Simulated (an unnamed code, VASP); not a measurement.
## Two plane-wave programs on Ni

```
Ni
1.0
     0.00000    1.73500    1.73500
     1.73500    0.00000    1.73500
     1.73500    1.73500    0.00000
Ni
1
Direct
  0.00000 0.00000 0.00000
```

Alike in both runs: task single point; functional LDA; k mesh 26 × 26 × 26; occupations fermi-dirac, width 0.05 eV; collinear spin.

|  | VASP | unnamed code |
| --- | --- | --- |
| version | VASP 6.6.1 | unnamed code |
| potentials or method | VASP PAW LDA potentials, release 64 (Ni) | plane waves (420 eV) with PAW, scalar-relativistic |
| plane-wave cutoff (eV) | 520 | 420 |
| valence electrons in the cell | 10 | 18 |

|  | VASP | unnamed code | unnamed code less VASP |
| --- | --- | --- | --- |
| pressure (GPa) | -9.4 | -9.4 | +0.04 |
| net moment per atom (μB) | 0.57 | 0.59 | +0.018 |
| size of the moment on the site where the two differ most (μB) | 0.58 | 0.62 | +0.042 |

The unnamed code warns that its potentials were made for another functional, while VASP's fit it. LDA's correlation is that of Perdew and Zunger in VASP and of Perdew and Wang (1992) in the unnamed code. Site moments also hang on the region over which each program counts them. VASP's potentials hold 10 valence electrons a cell and the unnamed code's 18, so a difference there can come from the potentials and not from the codes.
